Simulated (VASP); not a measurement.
Write the native input for VASP 6.6.1 that does the following.

| Item | Value |
| --- | --- |
| Task | single point |
| Functional | LDA |
| Potentials or basis | VASP PAW LDA potentials, release 64 (Zn, Se) |
| Cutoff | 500 eV |
| k mesh | 6 × 6 × 6 |
| Occupations | gaussian, width 0.01 eV |
| Spin | no spin polarisation |
| Hubbard terms | Zn d U = 4.5 eV |
| Dipole correction | no |
| Further INCAR settings | ALGO = Normal; EDIFF = 1e-06; NBANDS = 16 |

The structure of ZnSe lies in POSCAR:

```
ZnSe
1.0
    0.0000000000      2.7896898563      2.7896898563
    2.7896898563      0.0000000000      2.7896898563
    2.7896898563      2.7896898563      0.0000000000
Zn Se
1 1
Direct
    0.0000000000      0.0000000000      0.0000000000
    0.2500000000      0.2500000000      0.2500000000
```

One way to write it, as run:

INCAR

```
PREC     = Accurate       # precision mode
ENCUT    = 500            # plane-wave cutoff, eV
EDIFF    = 1E-6           # SCF threshold, eV
ISMEAR   = 0              # smearing method
SIGMA    = 0.01           # smearing width, eV
LREAL    = F              # projectors in reciprocal space
LASPH    = T              # aspherical terms in the spheres
NELM     = 200            # most SCF steps
ALGO     = Normal         # electronic algorithm
ISIF     = 2              # what is computed and relaxed
LWAVE    = F              # write WAVECAR
LCHARG   = T              # write CHGCAR
LDAU     = T              # DFT+U
LDAUTYPE = 2            
LDAUL    = 2 -1           # shell
LDAUU    = 4.5 0          # U, eV
LDAUJ    = 0 0          
LDAUPRINT= 1            
GGA      = CA             # functional
LELF     = T              # ELF
LVHAR    = T            
NBANDS   = 16             # bands
GGA_COMPAT= F
```

KPOINTS

```
regular mesh
0
Gamma
  6 6 6
```

Potentials or basis: VASP PAW LDA potentials, release 64 (Zn, Se).

The run is started by

```bash
$ cat potpaw_LDA.64/Zn/POTCAR potpaw_LDA.64/Se/POTCAR > POTCAR
$ mpirun -np 1 vasp_std > vasp.out
```

It gave:

The pressure is -1.4 GPa. The band gap on the k mesh is 1.51 eV.

Run time: 8.4 s on 1 thread of AMD EPYC 7R43 64-Core Processor (Zen 3), on a shared host, peak memory 0.12 GiB.
